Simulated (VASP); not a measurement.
Input of a VASP 6.6.1 run:

File INCAR:

```
SYSTEM = Hg3Pt
  PREC = Accurate
  ENCUT = 500
  EDIFF = 1E-6
  ISMEAR = 1
  SIGMA = 0.1
  LREAL = .False.
  LASPH = .True.
  NELM = 120
  ALGO = Normal
  ISIF = 2
  LWAVE = .False.
  LCHARG = .True.
  LELF = .True.
  LVHAR = .True.
  NBANDS = 31
  GGA_COMPAT = .False.
```

File KPOINTS:

```
regular mesh
0
Gamma
  3 3 3
  0 0 0
```

File POSCAR:

```
Hg3Pt
1.0
    4.3442210000      0.0000000000      0.0000000000
    0.0000000000      4.3442210000      0.0000000000
    0.0000000000      0.0000000000      4.3442210000
Hg Pt
3 1
Direct
    0.0011408623      0.5024840106      0.4970081692
    0.4973833413     -0.0011850307      0.4990996130
    0.5024139709      0.4984188532      0.0046891800
   -0.0009646629      0.0002901336     -0.0008194636
```

Potentials or basis: VASP PAW LDA potentials, release 64 (Hg, Pt).

The run is started by

```console
$ cat potpaw_LDA.64/Hg/POTCAR potpaw_LDA.64/Pt/POTCAR > POTCAR
$ mpirun -np 1 vasp_std > vasp.out
```

Q: Estimate the pressure.

A: -9.5 GPa.

Q: Estimate the largest force.

A: 0.084 eV/Å.

Q: What does it give for the band gap on the k mesh?

A: Zero (bands 23 and 24 overlap by 1.67 eV).

Forces on the atoms (eV/Å):
```
Hg  -0.011 -0.015  0.055
Hg   0.012  0.020  0.053
Hg   0.007 -0.011 -0.083
Pt  -0.009  0.007 -0.025
```

Caveat: the k points lie up to 0.48 Å⁻¹ apart, too coarse for converged energies and pressures of a metal; spin-orbit coupling is left out, which moves the levels of the heavy elements.

Run time: the LDA single point behind this (4 atoms in its input) needed 18 s of wall time on one MPI rank of Intel Xeon (Emerald Rapids). The host was shared with other jobs.
